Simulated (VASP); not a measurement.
# Zn3S5 (Im-3m) in VASP: single point with PBE

Aim: the single point of Zn3S5 with PBE.

Program: VASP 6.6.1. These are calculated values, not measurements. Logs are shortened: lines on timing, memory, paths and dates and some standing lists are left out, and cuts for length are marked.

### 1 The cell of the first run

Symmetry: Im-3m, No. 229, cubic system. Conventional cell: a = 6.388 Å, b = 6.388 Å, c = 6.388 Å, α = 90.00°, β = 90.00°, γ = 90.00°. Zn (site symmetry 4/mmm) has 10 S at 2.77 to 3.19 Å and 4 Zn at 3.19 Å within 3.6 Å. Within 3.6 Å of S (site symmetry m-3m) lie 8 S at 2.77 Å and 6 Zn at 3.19 Å. S (site symmetry -3m) has 6 Zn at 2.77 Å and 8 S at 2.77 to 3.19 Å within 3.6 Å.

The cell was generated, and may not be a known phase.

### 2 Single point, PBE

Input file INCAR:

```
SYSTEM = Zn3S5
PREC = Accurate
ENCUT = 500
EDIFF = 1E-6
ISMEAR = 0
SIGMA = 0.2
LREAL = .False.
LASPH = .True.
NELM = 120
ALGO = Normal
ISIF = 2
LWAVE = .False.
LCHARG = .False.
GGA = PE
NBANDS = 43
GGA_COMPAT = .False.
```

Input file KPOINTS:

```
Automatic mesh
0
Gamma
  4 4 4
  0 0 0
```

Input file POSCAR:

```
Zn3S5
1.0
   -3.1941441381      3.1941441381      3.1941441381
    3.1941441381     -3.1941441381      3.1941441381
    3.1941441381      3.1941441381     -3.1941441381
Zn S
3 5
Direct
    0.0000000000      0.5000000000      0.5000000000
    0.5000000000      0.5000000000      0.0000000000
    0.5000000000      0.0000000000      0.5000000000
    0.0000000000      0.0000000000      0.0000000000
    0.0000000000      0.0000000000      0.5000000000
    0.0000000000      0.5000000000      0.0000000000
    0.5000000000      0.0000000000      0.0000000000
    0.5000000000      0.5000000000      0.5000000000
```

Potentials or basis: VASP PAW PBE potentials, release 64 (Zn, S).

Run with:

```console
> cat potpaw_PBE.64/Zn/POTCAR potpaw_PBE.64/S/POTCAR > POTCAR
> mpirun -np 1 vasp_std > vasp.out
```

OUTCAR:

```text
SYSTEM = Zn3S5
   PREC = Accurate
   ENCUT = 500
   EDIFF = 1E-6
   ISMEAR = 0
   LREAL = .False.
   LASPH = .True.
   NELM = 120
   ISIF = 2
   GGA = PE

 ion  position               nearest neighbor table
   1  0.000  0.500  0.500-   5 2.77   6 2.77   7 2.77   8 2.77   6 2.77   5 2.77   8 2.77   7 2.77

   2  0.500  0.500  0.000-   5 2.77   6 2.77   7 2.77   8 2.77   8 2.77   7 2.77   6 2.77   5 2.77

   3  0.500  0.000  0.500-   5 2.77   6 2.77   7 2.77   8 2.77   7 2.77   8 2.77   5 2.77   6 2.77
[... 7 lines left out ...]
   7  0.500  0.000  0.000-   1 2.77   2 2.77   3 2.77   4 2.77   3 2.77   2 2.77   4 2.77   1 2.77

   8  0.500  0.500  0.500-   1 2.77   2 2.77   3 2.77   4 2.77   2 2.77   3 2.77   1 2.77   4 2.77

  LATTYP: Found a body centered cubic cell.
 ALAT       =     6.3882882762

  Lattice vectors:

 A1 = (  -3.1941441381,   3.1941441381,   3.1941441381)
 A2 = (   3.1941441381,  -3.1941441381,   3.1941441381)
 A3 = (   3.1941441381,   3.1941441381,  -3.1941441381)

Analysis of symmetry for initial positions (statically):
=====================================================================
 Subroutine PRICEL returns:
 Original cell was already a primitive cell.

 Routine SETGRP: Setting up the symmetry group for a
 body centered cubic supercell.

 Subroutine GETGRP returns: Found 48 space group operations
 (whereof 48 operations were pure point group operations)
 out of a pool of 48 trial point group operations.

The static configuration has the point symmetry O_h .

Analysis of symmetry for dynamics (positions and initial velocities):
=====================================================================
 Subroutine PRICEL returns:
 Original cell was already a primitive cell.

 Routine SETGRP: Setting up the symmetry group for a
 body centered cubic supercell.

 Subroutine GETGRP returns: Found 48 space group operations
 (whereof 48 operations were pure point group operations)
 out of a pool of 48 trial point group operations.

The dynamic configuration has the point symmetry O_h .

 Subroutine INISYM returns: Found 48 space group operations
 (whereof 48 operations are pure point group operations),
 and found     1 'primitive' translations

----------------------------------------------------------------------------------------

[... 90 lines left out ...]
   NSW    =      0    number of steps for IOM
   IBRION =     -1    ionic relax: 0-MD 1-quasi-New 2-CG
   NFREE  =      0    steps in history (QN), initial steepest desc. (CG)
   ISIF   =      2    stress and relaxation
   ISYM   =      2    0-nonsym 1-usesym 2-fastsym
   POTIM  = 0.5000    time-step for ionic-motion
   TEBEG  =    0.0;   TEEND  =   0.0 temperature during run
   PSTRESS=    0.0 pullay stress
   NELECT =      66.0000    total number of electrons
   NUPDOWN=      -1.0000    fix difference up-down
   EMIN   =  10.00;   EMAX   =-10.00  energy-range for DOS
   EFERMI =   0.00;   METHOD = LEGACY
   ISMEAR =     0;   SIGMA  =   0.20  broadening in eV -4-tet -1-fermi 0-gaus
   EFERMI_NEDOS =   21; number of points for ismear=-14 and -15
   IALGO  =     38    algorithm
   IMIX   =      4    mixing-type and parameters
     AMIX     =   0.40;   BMIX     =  1.00
     AMIX_MAG =   1.60;   BMIX_MAG =  1.00
  volume/ion in A,a.u.               =      16.29       109.96
  Fermi-wavevector in a.u.,A,eV,Ry     =   1.304813  2.465739 23.164425  1.702537
  Thomas-Fermi vector in A             =   2.435724
   LORBIT       =      0    0 simple, 1 ext, 2 COOP (PROOUT), +10 PAW based schemes
   GGA     = PE    functional components
   LHFCALC =     F    Hartree Fock is set to
   AEXX    =    0.0000 exact exchange contribution
   IVDW    =     0    specifies the selected vdW correction
   LEPSILON=     F    determine dielectric tensor
   LRPA    =     F    only Hartree local field effects (RPA)
 non-spin polarized calculation
 Gauss-broadening in eV      SIGMA  =   0.20
  energy-cutoff  :      500.00
  volume of cell :      130.35
 maximum number of plane-waves:      3352
   NGX = 21   NGY = 21   NGZ = 21

 number of electron      65.9999920 magnetization

 Free energy of the ion-electron system (eV)
  ---------------------------------------------------
  ext. energy  EPLUGINS =         0.00000000
  ---------------------------------------------------
  free energy    TOTEN  =       -20.78136564 eV

  energy without entropy =      -20.69034857  energy(sigma->0) =      -20.73585711

 E-fermi :   5.3356     XC(G=0): -11.0302

 val. band max:        5.3151781641   @ k =   0.5000   0.5000   0.5000
 cond. band min:       5.4025080196   @ k =  -0.2500   0.2500   0.2500
 fundamental gap:      0.0873298555
 Fermi energy:         5.3356330618

 k-point     1 :       0.0000    0.0000    0.0000
  band No.  band energies     occupation
      1     -10.0788      2.00000
      2      -6.8423      2.00000
      3      -6.8423      2.00000
      4      -6.8423      2.00000
      5      -6.3068      2.00000
      6      -1.6096      2.00000
[... 357 lines left out ...]
     42      10.6314      0.00000
     43      10.6314      0.00000

------------------------ aborting loop because EDIFF is reached ----------------------------------------

  FORCE on cell =-STRESS in cart. coord.  units (eV):
  Direction    XX          YY          ZZ          XY          YZ          ZX
  --------------------------------------------------------------------------------------
  -------------------------------------------------------------------------------------
  Total       -0.0227695     -0.0227695     -0.0227695     -0.0000000     -0.0000000     -0.0000000
  in kB       -0.2798593     -0.2798593     -0.2798593     -0.0000000     -0.0000000     -0.0000000
  external PRESSURE =      -0.2798593 kB  Pullay stress =       0.0000000 kB

 VOLUME and BASIS-vectors are now :
 -----------------------------------------------------------------------------
  energy-cutoff  :      500.00
  volume of cell :      130.35
      direct lattice vectors                 reciprocal lattice vectors
    -3.194144138  3.194144138  3.194144138     0.000000000  0.156536455  0.156536455
     3.194144138 -3.194144138  3.194144138     0.156536455  0.000000000  0.156536455
     3.194144138  3.194144138 -3.194144138     0.156536455  0.156536455  0.000000000

 POSITION                                       TOTAL-FORCE (eV/Angst)
 -----------------------------------------------------------------------------------
      3.19414      0.00000      0.00000        -0.000000     -0.000000      0.000000
      0.00000      0.00000      3.19414         0.000000     -0.000000     -0.000000
      0.00000      3.19414      0.00000         0.000000     -0.000000     -0.000000
      0.00000      0.00000      0.00000        -0.000000      0.000000      0.000000
      1.59707      1.59707     -1.59707        -0.000000      0.000000      0.000000
      1.59707     -1.59707      1.59707        -0.000000      0.000000     -0.000000
     -1.59707      1.59707      1.59707        -0.000000      0.000000      0.000000
      1.59707      1.59707      1.59707        -0.000000      0.000000      0.000000
 -----------------------------------------------------------------------------------
    total drift:                               -0.000000     -0.000000      0.000000

  FREE ENERGIE OF THE ION-ELECTRON SYSTEM (eV)
  ---------------------------------------------------
  free  energy   TOTEN  =       -20.7813656393 eV

  energy  without entropy=      -20.6903485717  energy(sigma->0) =      -20.73585711
```

OSZICAR:

```text
N       E                     dE             d eps       ncg     rms          rms(c)
DAV:   1     0.518786861584E+03    0.51879E+03   -0.28733E+04   688   0.177E+03
DAV:   2     0.450673485223E+02   -0.47372E+03   -0.45386E+03   696   0.412E+02
DAV:   3    -0.189510761170E+02   -0.64018E+02   -0.61260E+02   814   0.138E+02
DAV:   4    -0.221930446791E+02   -0.32420E+01   -0.31779E+01   784   0.292E+01
DAV:   5    -0.222664676813E+02   -0.73423E-01   -0.73250E-01   813   0.456E+00    0.160E+01
DAV:   6    -0.208652071304E+02    0.14013E+01   -0.32795E+00   940   0.346E+01    0.115E+01
DAV:   7    -0.208219076965E+02    0.43299E-01   -0.14723E+00   802   0.742E+00    0.627E+00
DAV:   8    -0.207854545084E+02    0.36453E-01   -0.20277E-01   804   0.363E+00    0.178E+00
DAV:   9    -0.207808923457E+02    0.45622E-02   -0.34258E-02   914   0.209E+00    0.263E-01
DAV:  10    -0.207813005029E+02   -0.40816E-03   -0.44478E-03   767   0.333E-01    0.153E-01
DAV:  11    -0.207813464612E+02   -0.45958E-04   -0.24511E-04   877   0.130E-01    0.586E-02
DAV:  12    -0.207813652358E+02   -0.18775E-04   -0.42995E-05   874   0.572E-02    0.173E-02
DAV:  13    -0.207813656393E+02   -0.40356E-06   -0.74813E-06   853   0.209E-02
   1 F= -.20781366E+02 E0= -.20735857E+02  d E =-.910171E-01
```

It took 72 s on 1 thread of Intel Xeon 8481C, shared host; peak memory 0.24 GiB.

What came out:

| Property | Result |
| --- | --- |
| Free energy | -20.7814 eV |
| Pressure | 0.0 GPa |
| Band gap on the k mesh | zero (bands 33 and 34 overlap by 0.32 eV) |

Caveat: semilocal functionals underestimate gaps, and a narrow one can read as zero.

The gap in the log of VASP goes by the Fermi energy; the results here count the filled bands.